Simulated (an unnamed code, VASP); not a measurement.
**Two plane-wave programs on BeS3**

The input INCAR:

```
SYSTEM = BeS3
ALGO     = Normal         ! electronic algorithm
EDIFF    = 1E-7           ! SCF threshold, eV
EDIFFG   = -0.01          ! ionic threshold
ENCUT    = 600            ! plane-wave cutoff, eV
GGA      = PE             ! functional
GGA_COMPAT= .FALSE.      
IBRION   = 2              ! ionic algorithm
ISIF     = 3              ! what is computed and relaxed
ISMEAR   = 0              ! smearing method
LASPH    = .TRUE.         ! aspherical terms in the spheres
LCHARG   = .FALSE.        ! write CHGCAR
LREAL    = .FALSE.        ! projectors in reciprocal space
LWAVE    = .FALSE.        ! write WAVECAR
NELM     = 120            ! most SCF steps
NELMIN   = 4            
NSW      = 100            ! ionic steps
PREC     = Accurate       ! precision mode
SIGMA    = 0.1            ! smearing width, eV
```

The input KPOINTS:

```
k-points
0
G
  14 14 14
  0 0 0
```

Contents of POSCAR:

```
BeS3
1.0
    0.0000000000      3.0425965326      3.0425965326
    3.0425965326      0.0000000000      3.0425965326
    3.0425965326      3.0425965326      0.0000000000
Be S
1 3
Direct
    0.0000000000      0.0000000000      0.0000000000
    0.5000000000      0.5000000000      0.5000000000
    0.2500000000      0.2500000000      0.2500000000
    0.7500000000      0.7500000000      0.7500000000
```

Input for the unnamed code:

```yaml
crystal:
  lattice:
    - [0.0, 3.0425965326, 3.0425965326]
    - [3.0425965326, 0.0, 3.0425965326]
    - [3.0425965326, 3.0425965326, 0.0]
  atoms:
    - { symbol: Be, position: [0.0, 0.0, 0.0] }
    - { symbol: S, position: [0.5, 0.5, 0.5] }
    - { symbol: S, position: [0.25, 0.25, 0.25] }
    - { symbol: S, position: [0.75, 0.75, 0.75] }
basis:
  ecutwfc: 420
kpoints:
  mp_grid: { grid: [14, 14, 14] }
hamiltonian:
  xc: pbe
scf:
  occupations: { method: gaussian, width: 0.1 }
output:
  forces: true
  stress: true
  eigenvalues: true
relax:
  adjacent_minimum: "off"
  f_tol: 0.01
  max_steps: 80
  cell: { stress_tol: 0.05 }
```

Alike in both runs: task relaxation of cell and atoms; functional PBE; k mesh 14 × 14 × 14; occupations gaussian, width 0.1 eV; no spin polarisation.

|  | VASP | unnamed code |
| --- | --- | --- |
| version | VASP 6.6.1 | unnamed code |
| potentials or method | VASP PAW PBE potentials, release 64 (Be, S), cutoff 600 eV | scalar-relativistic, plane waves, PAW |
| valence electrons in the cell | 20 | 20 |

```csv
,VASP,unnamed code,unnamed code less VASP
"gap on the k mesh at the Fermi level, each at its own relaxed structure (eV)",none,none,-
relaxed volume (Å³/atom),14.18,14.19,+0.014
relaxed cell length with the largest relative difference (Å),4.312,4.314,+0.0014
```

A gap of «none» marks a metal or a gap that the smearing closes.

Time and hardware:

|  | unnamed code | VASP |
| --- | --- | --- |
| wall time | 14 s | not given |
| run on | 1 thread | 1 core |
| processor | Intel Xeon Platinum 8488C (Sapphire Rapids) | Intel Xeon 8259CL |
| launch command | `dft run input.yaml --threads 1 --pin off --max-ram 2560MiB --backend cpu --events-out ev --progress --plain --runs-dir out` | `mpirun -np 1 vasp_std > vasp.out` |

Each time is that of a single run on a shared host, so it is rough. The unnamed code's time covers its whole relaxation, of 4 steps. The unnamed code was a development build.
